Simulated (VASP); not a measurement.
Mg, 2 atoms in the cell. Symmetry: P6_3/mmc, No. 194, hexagonal system. Conventional cell: a = 2.498 Å, b = 2.498 Å, c = 4.047 Å, α = 90.00°, β = 90.00°, γ = 120.00°. Mg (site symmetry -6m2) has 12 Mg at 2.48 to 2.50 Å within 3.3 Å. 

* Program: VASP 6.6.1
* Task: relaxation of cell and atoms
* Functional: PBEsol
* Dispersion: D3(BJ)
* Potentials or basis: VASP PAW PBE potentials, release 64 (Mg)
* Cutoff: 600 eV
* k mesh: 18 × 18 × 10
* Occupations: gaussian, width 0.1 eV
* Spin: no spin polarisation
* Target pressure: 100 GPa
* Dipole correction: no
* Further INCAR settings: ALGO = Normal; EDIFF = 1e-07; IBRION = 2; EDIFFG = -0.004; NSW = 70; ISIF = 3

Potentials or basis: VASP PAW PBE potentials, release 64 (Mg).

Launch:

```sh
$ cat potpaw_PBE.64/Mg/POTCAR > POTCAR
$ mpirun -np 1 vasp_std > vasp.out
```

Hardware: 1 thread of Intel(R) Xeon(R) Processor (Emerald Rapids), on a shared host.

Question: Estimate the wall time of this run.

Answer: It took 38 s on 1 thread of Intel(R) Xeon(R) Processor (Emerald Rapids) (shared host), peak memory 0.18 GiB. Counts: scf iterations 24, k points 222, ion steps 3.
